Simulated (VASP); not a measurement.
A run of VASP 6.6.1 is set up as follows.

The input INCAR:

```
SYSTEM = Al9H
PREC = Accurate ; ENCUT = 520
EDIFF = 1E-7 ; ISMEAR = 0
SIGMA = 0.1 ; LREAL = .FALSE.
LASPH = .TRUE. ; NELM = 60
ALGO = Normal ; ISIF = 2
LWAVE = .FALSE. ; LCHARG = .FALSE.
LDIPOL = .TRUE. ; IDIPOL = 3
DIPOL = 0.5 0.5 0.321 ; GGA = PE
NBANDS = 25
```

Contents of KPOINTS:

```
regular mesh
0
G
  9 3 1
  0 0 0
```

Contents of POSCAR:

```
Al9H
1.0
    2.8543223330      0.0000000000      0.0000000000
   -1.4271611665      9.7033329366      0.0000000000
    0.0000000000      0.0000000000     21.7902708969
Al H
9 1
Direct
    0.5324485604      0.0648971207      0.1835681630
    0.6709687938      0.3419375876      0.2292758741
    0.2986728405      0.5973456810      0.2384174163
    0.9263768872      0.8527537744      0.2475589585
    0.0639738222      0.1277383808      0.2937147080
    0.1995905480      0.4042696935      0.3452583266
    0.8288544886      0.6597110299      0.3524478004
    0.4526361687      0.9111292155      0.3607640453
    0.5925232094      0.1814597089      0.4034034702
    1.3425232094      0.9314597089      0.5534704435
```

Potentials or basis: VASP PAW PBE potentials, release 64 (Al, H).

The run is started by

```console
$ cat potpaw_PBE.64/Al/POTCAR potpaw_PBE.64/H/POTCAR > POTCAR
$ mpirun -np 1 vasp_std > vasp.out
```

(1) Estimate the band gap on the k mesh.

(2) Predict the largest force.

Answers

(1) zero (bands 14 and 15 overlap by 1.04 eV).

(2) 0.259 eV/Å.

Cost: the PBE single point behind this (10 atoms in its input) needed 5.5 min of wall time on one MPI rank of AMD EPYC 9R45 (Zen 5). The host was shared, so the time is rough.
